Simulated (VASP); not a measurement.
# AlCo (CsCl type) (Pm-3m) in VASP: a series of runs, part 2 of 2

VASP 6.6.1.

**3. Single point, PBE**

Contents of INCAR:

```
PREC = Accurate ; ENCUT = 520
EDIFF = 1E-6 ; ISMEAR = -1
SIGMA = 0.1 ; LREAL = False
LASPH = True ; NELM = 100
ALGO = Normal ; ISIF = 2
LWAVE = False ; LCHARG = False
GGA = PE ; NBANDS = 13
```

Contents of KPOINTS:

```
Automatic mesh
0
Gamma
  14 14 14
```

Contents of POSCAR:

```
AlCo
1.0
    2.8524807722      0.0000000000      0.0000000000
    0.0000000000      2.8524807722      0.0000000000
    0.0000000000      0.0000000000      2.8524807722
Co Al
1 1
Direct
    0.0000000000      0.0000000000      0.0000000000
    0.5000000000      0.5000000000      0.5000000000
```

Potentials or basis: VASP PAW PBE potentials, release 64 (Co, Al).

The run is started by

```console
$ cat potpaw_PBE.64/Co/POTCAR potpaw_PBE.64/Al/POTCAR > POTCAR
$ mpirun -np 1 vasp_std > vasp.out
```

OUTCAR:

```text
PREC = Accurate
   ENCUT = 520
   EDIFF = 1E-6
   ISMEAR = -1
   LREAL = False
   LASPH = True
   NELM = 100
   ISIF = 2
   GGA = PE

 ion  position               nearest neighbor table
   1  0.000  0.000  0.000-   2 2.47   2 2.47   2 2.47   2 2.47   2 2.47   2 2.47   2 2.47   2 2.47

   2  0.500  0.500  0.500-   1 2.47   1 2.47   1 2.47   1 2.47   1 2.47   1 2.47   1 2.47   1 2.47

  LATTYP: Found a simple cubic cell.
 ALAT       =     2.8524807722

  Lattice vectors:

 A1 = (   2.8524807722,   0.0000000000,   0.0000000000)
 A2 = (   0.0000000000,   2.8524807722,   0.0000000000)
 A3 = (   0.0000000000,   0.0000000000,   2.8524807722)

Analysis of symmetry for initial positions (statically):
=====================================================================
 Subroutine PRICEL returns:
 Original cell was already a primitive cell.

 Routine SETGRP: Setting up the symmetry group for a
 simple cubic supercell.

 Subroutine GETGRP returns: Found 48 space group operations
 (whereof 48 operations were pure point group operations)
 out of a pool of 48 trial point group operations.

The static configuration has the point symmetry O_h .

Analysis of symmetry for dynamics (positions and initial velocities):
=====================================================================
 Subroutine PRICEL returns:
 Original cell was already a primitive cell.

 Routine SETGRP: Setting up the symmetry group for a
 simple cubic supercell.

 Subroutine GETGRP returns: Found 48 space group operations
 (whereof 48 operations were pure point group operations)
 out of a pool of 48 trial point group operations.

The dynamic configuration has the point symmetry O_h .

 Subroutine INISYM returns: Found 48 space group operations
 (whereof 48 operations are pure point group operations),
 and found     1 'primitive' translations

----------------------------------------------------------------------------------------

                                     Primitive cell
[... 120 lines left out ...]
   LEPSILON=     F    determine dielectric tensor
   LRPA    =     F    only Hartree local field effects (RPA)
 non-spin polarized calculation
  energy-cutoff  :      520.00
  volume of cell :       23.21
 maximum number of plane-waves:       640
 NGX is ok and might be reduce to    24
   NGX = 11   NGY = 11   NGZ = 11

 number of electron      11.9999996 magnetization

 Free energy of the ion-electron system (eV)
  ---------------------------------------------------
  ext. energy  EPLUGINS =         0.00000000
  ---------------------------------------------------
  free energy    TOTEN  =       -12.00304796 eV

  energy without entropy =      -11.97398650  energy(sigma->0) =      -11.98851723

 E-fermi :  10.4913     XC(G=0): -12.2525

 val. band max:       10.4686699927   @ k =   0.4286   0.4286   0.0000
 cond. band min:      10.5116657870   @ k =   0.4286   0.4286   0.0714
 fundamental gap:      0.0429957943
 Fermi energy:        10.4913252574

 k-point     1 :       0.0000    0.0000    0.0000
  band No.  band energies     occupation
      1      -0.5169      2.00000
      2       7.5919      2.00000
      3       7.5919      2.00000
      4       9.6991      1.99928
      5       9.6991      1.99928
      6       9.6991      1.99928
      7      16.4919      0.00000
      8      16.4919      0.00000
      9      16.4919      0.00000
     10      19.2631      0.00000
     11      19.2631      0.00000
     12      25.6423      0.00000
     13      32.1263      0.00000
[... 354 lines left out ...]
  band No.  band energies     occupation
      1       2.5748      2.00000
      2       6.4918      2.00000
      3       8.0341      2.00000
      4       8.7046      2.00000
      5       9.0429      2.00000
      6       9.4600      1.99993
      7      11.1951      0.00175
      8      14.9915      0.00000
      9      18.9251      0.00000
     10      20.3260      0.00000
     11      22.6550      0.00000
     12      25.0375      0.00000
     13      27.3196      0.00000

 [... further k-points ...]

------------------------ aborting loop because EDIFF is reached ----------------------------------------

  FORCE on cell =-STRESS in cart. coord.  units (eV):
  Direction    XX          YY          ZZ          XY          YZ          ZX
  --------------------------------------------------------------------------------------
  -------------------------------------------------------------------------------------
  Total        0.0041531      0.0041531      0.0041531      0.0000000      0.0000000      0.0000000
  in kB        0.2866938      0.2866938      0.2866938      0.0000000      0.0000000      0.0000000
  external PRESSURE =       0.2866938 kB  Pullay stress =       0.0000000 kB

 VOLUME and BASIS-vectors are now :
 -----------------------------------------------------------------------------
  energy-cutoff  :      520.00
  volume of cell :       23.21
      direct lattice vectors                 reciprocal lattice vectors
     2.852480772  0.000000000  0.000000000     0.350572039  0.000000000  0.000000000
     0.000000000  2.852480772  0.000000000     0.000000000  0.350572039  0.000000000
     0.000000000  0.000000000  2.852480772     0.000000000  0.000000000  0.350572039

 POSITION                                       TOTAL-FORCE (eV/Angst)
 -----------------------------------------------------------------------------------
      0.00000      0.00000      0.00000         0.000000      0.000000      0.000000
      1.42624      1.42624      1.42624         0.000000      0.000000      0.000000
 -----------------------------------------------------------------------------------
    total drift:                                0.000000      0.000000      0.000000

  FREE ENERGIE OF THE ION-ELECTRON SYSTEM (eV)
  ---------------------------------------------------
  free  energy   TOTEN  =       -12.0030479555 eV

  energy  without entropy=      -11.9739865036  energy(sigma->0) =      -11.98851723
```

Run time: 24 s. Hardware: 1 thread of Intel Xeon 8259CL, shared host; peak memory 0.17 GiB.

Results:

* Free energy: -12.0030 eV
* Pressure: 0.0 GPa
* Band gap on the k mesh: zero (bands 6 and 7 overlap by 2.63 eV)

Caveat: the run has no spin polarisation. Spin polarisation is off, so any magnetic state and its effect on volume and gap are missing.

**4. Relaxation of cell and atoms, PBE, target pressure 0.03 GPa, at which the enthalpy is minimised**

Contents of INCAR:

```
SYSTEM = AlCo
  ALGO = Normal
  EDIFF = 1E-6
  EDIFFG = -0.005
  ENCUT = 600
  GGA = PE
  IBRION = 2
  ISIF = 3
  ISMEAR = -1
  LASPH = .TRUE.
  LCHARG = .FALSE.
  LREAL = .FALSE.
  LWAVE = .FALSE.
  NELM = 60
  NSW = 32
  PREC = Accurate
  PSTRESS = 0.3
  SIGMA = 0.1
```

Contents of KPOINTS:

```
k-points
0
G
  14 14 14
  0 0 0
```

Contents of POSCAR:

```
AlCo
1.0
    2.8526159840      0.0000000000      0.0000000000
    0.0000000000      2.8526159840      0.0000000000
    0.0000000000      0.0000000000      2.8526159840
Co Al
1 1
Direct
    0.0000000000      0.0000000000      0.0000000000
    0.5000000000      0.5000000000      0.5000000000
```

The run is started by

```console
$ cat potpaw_PBE.64/Co/POTCAR potpaw_PBE.64/Al/POTCAR > POTCAR
$ mpirun -np 1 vasp_std > vasp.out
```

It took 40 s on 1 thread of Intel Xeon 8259CL, shared host; peak memory 0.17 GiB.

It converged, with:

```yaml
Free_energy: -12.0029 eV
Relaxed_volume: 11.60 Å³/atom
Relaxed_cell: a = 2.852 Å, b = 2.852 Å, c = 2.852 Å, α = 90.00°, β = 90.00°, γ = 90.00°
Space_group_after_relaxing_to_0.1_Å: Pm-3m (No. 221)
Energy_change_on_relaxing_the_run_minimises_the_enthalpy: -0.0 meV/atom
Ionic_steps: 3
Pressure_after_relaxing: 0.0 GPa
Band_gap_on_the_k_mesh: zero (bands 6 and 7 overlap by 2.63 eV)
```

Final structure:
```
Co Al
1.0
     2.85209    0.00000    0.00000
     0.00000    2.85209    0.00000
     0.00000    0.00000    2.85209
Co Al
1 1
Direct
  0.00000 0.00000 0.00000
  0.50000 0.50000 0.50000
```

Levels at points of the mesh, in eV from the Fermi level:
| k point | band 4 | band 5 | band 6 | band 7 | band 8 | band 9 |
| --- | --- | --- | --- | --- | --- | --- |
| (0.00, 0.00, 0.00) | -0.79 | -0.79 | -0.79 | 6.00 | 6.00 | 6.00 |
| (0.50, 0.00, 0.00) | -1.66 | -1.66 | -0.68 | 0.22 | 8.44 | 10.65 |
| (0.50, 0.50, 0.00) | -2.63 | -1.45 | -1.45 | -0.19 | 2.47 | 3.48 |
| (0.50, 0.50, 0.50) | -0.16 | -0.16 | 2.44 | 2.44 | 2.44 | 4.14 |

Caveat: the cell is relaxed towards a set pressure, so the run minimises the enthalpy, not the energy; the run has no spin polarisation.

**5. Summary**

| task | cell | cutoff (eV) | gap on the mesh (eV) | pressure (GPa) |
| --- | --- | --- | --- | --- |
| single point | a = 2.853 Å, 2 atoms | 520 | none | 0.0 |
| single point | a = 2.852 Å, 2 atoms | 520 | none | 0.0 |
| relaxation of cell and atoms | relaxed to 0.03 GPa from a = 2.853 Å, 2 atoms | 600 | none | 0.0 |

Alike in all rows: level PBE; potentials or basis VASP PAW PBE potentials, release 64 (Co, Al); no spin polarisation; k mesh 14 × 14 × 14; smearing fermi-dirac 0.1 eV.

Caveats: the run has no spin polarisation; the cell is relaxed towards a set pressure, so the run minimises the enthalpy, not the energy (at least some runs).

Total energies depend on the potentials used, so only differences within one code and one set of settings carry meaning.
